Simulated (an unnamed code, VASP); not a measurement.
# LaSc2F: VASP beside the unnamed code

INCAR

```
SYSTEM = LaSc2F
PREC = Accurate
ENCUT = 600
EDIFF = 1E-6
ISMEAR = 0
SIGMA = 0.1
LREAL = .False.
LASPH = .True.
NELM = 80
ALGO = Normal
ISIF = 3
LWAVE = .False.
LCHARG = .False.
GGA = PE
IBRION = 2
NSW = 90
EDIFFG = -0.04
```

The input KPOINTS:

```
regular mesh
0
Gamma
  4 4 4
  0 0 0
```

File POSCAR:

```
LaSc2F
1.0
    3.9334405400      0.0000000000      0.0000000000
    0.0000000000      3.9334405400      0.0000000000
    0.0000000000      0.0000000000      5.3462919300
La Sc F
1 2 1
Direct
    0.5000000000      0.5000000000      0.5000000000
    0.0000000000      0.0000000000      0.5000000000
    0.5000000000      0.5000000000      0.0000000000
    0.0000000000      0.0000000000      0.0000000000
```

Input for the unnamed code:

```yaml
crystal:
  lattice:
    - [3.93344054, 0.0, 0.0]
    - [0.0, 3.93344054, 0.0]
    - [0.0, 0.0, 5.34629193]
  atoms:
    - { symbol: La, position: [0.5, 0.5, 0.5] }
    - { symbol: Sc, position: [0.0, 0.0, 0.5] }
    - { symbol: Sc, position: [0.5, 0.5, 0.0] }
    - { symbol: F, position: [0.0, 0.0, 0.0] }
basis:
  ecutwfc: 420
kpoints:
  mp_grid: { grid: [4, 4, 4] }
hamiltonian:
  xc: pbe
scf:
  occupations: { method: gaussian, width: 0.1 }
  lower_state_search: "off"
output:
  forces: true
  stress: true
  eigenvalues: true
relax:
  adjacent_minimum: "off"
  f_tol: 0.04
  max_steps: 70
  cell: { stress_tol: 0.4 }
```

Change from the starting cell: species swapped into the LiNdS2 type (P4/mmm, No. 123).

Alike in both runs: task relaxation of cell and atoms; functional PBE; k mesh 4 × 4 × 4; occupations gaussian, width 0.1 eV; no spin polarisation.

|  | VASP | unnamed code |
| --- | --- | --- |
| version | VASP 6.6.1 | unnamed code |
| potentials or method | VASP PAW PBE potentials, release 64 (La, Sc_sv, F), cutoff 600 eV | scalar-relativistic, plane waves, PAW |
| valence electrons in the cell | 40 | 40 |

The unnamed code gave:

```
gap on the k mesh at the Fermi level, each at its own relaxed structure (eV) : none
relaxed volume (Å³/atom)                                                     : 24.39
relaxed cell length with the largest relative difference (Å)                 : 4.079
```

Task: Which values does VASP return?

Result: gap on the k mesh at the Fermi level, each at its own relaxed structure (eV): none; relaxed volume (Å³/atom): 24.57; relaxed cell length with the largest relative difference (Å): 4.090.

A gap of «none» marks a metal or a gap that the smearing closes.

The k mesh is coarse, so the values compare programs but aren't converged. Neither program's run includes spin-orbit coupling. Noted on VASP's run: the volume moved by over 15 %.

Cost of the runs:

- unnamed code: 23 s of wall time on 1 thread of an Arm Neoverse V1, started by `dft run input.yaml --threads 1 --pin off --max-ram 2560MiB --backend cpu --events-out ev --progress --plain --runs-dir out`.

Each time is that of a single run on a host shared with other jobs, which can slow it. The unnamed code's time covers its whole relaxation, of 7 steps. The unnamed code was a development build.
